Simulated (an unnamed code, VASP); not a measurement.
One calculation of Mo, two programs

Contents of INCAR:

```
PREC = Accurate ; ENCUT = 520
EDIFF = 1E-7 ; ISMEAR = 0
SIGMA = 0.15 ; LREAL = F
LASPH = T ; NELM = 100
ALGO = Fast ; ISIF = 2
LWAVE = F ; LCHARG = F
GGA = PS ; NBANDS = 13
```

KPOINTS

```
regular mesh
0
Gamma
  22 22 22
```

The input POSCAR:

```
Mo
1.0
   -1.5710000000      1.6652600000      1.5710000000
    1.5710000000     -1.6652600000      1.5710000000
    1.5710000000      1.6652600000     -1.5710000000
Mo
1
Direct
    0.0000000000      0.0000000000      0.0000000000
```

Input for the unnamed code:

```yaml
crystal:
  lattice:
    - [-1.571, 1.66526, 1.571]
    - [1.571, -1.66526, 1.571]
    - [1.571, 1.66526, -1.571]
  atoms:
    - { symbol: Mo, position: [0.0, 0.0, 0.0] }
basis:
  ecutwfc: 420
kpoints:
  mp_grid: { grid: [22, 22, 22] }
hamiltonian:
  xc: pbesol
scf:
  occupations: { method: gaussian, width: 0.15 }
output:
  forces: true
  stress: true
  eigenvalues: true
```

Change from the starting cell: strain +0.0600 x Voigt [0, 1, 0, 0, 0, 0], atoms carried along.

Alike in both runs: task single point; functional PBEsol; k mesh 22 × 22 × 22; occupations gaussian, width 0.15 eV; no spin polarisation.

```csv
,VASP,unnamed code
version,VASP 6.6.1,unnamed code
potentials or method,"VASP PAW PBE potentials, release 64 (Mo_sv)","scalar-relativistic, plane waves, PAW"
plane-wave cutoff (eV),520,420
valence electrons in the cell,14,14
```

```tsv
	VASP	unnamed code	unnamed code less VASP
gap on the k mesh at the Fermi level (eV)	none	none	-
pressure (GPa)	-16.1	-16.5	-0.41
traceless stress, the component that is largest in VASP (GPa)	-9.89	-9.89	-0.004
```

VASP's potentials were made for PBE, not for PBEsol. A gap of «none» marks a metal or a gap that the smearing closes. The functional is the same, so the differences come from potentials, cutoffs and numerics.

Cost of the runs:

|  | unnamed code | VASP |
| --- | --- | --- |
| wall time | 5.8 s | not given |
| run on | 1 thread | 1 core |
| processor | Arm Neoverse V2 | Intel Xeon 6975P-C (Granite Rapids) |
| launch command | `dft run input.yaml --threads 1 --pin off --max-ram 2560MiB --backend cpu --events-out ev --progress --plain --runs-dir out` | `mpirun -np 1 vasp_std > vasp.out` |

Each run was timed once on a shared host, so it is rough. A run may also have computed things that aren't shown. The unnamed code was a development build.
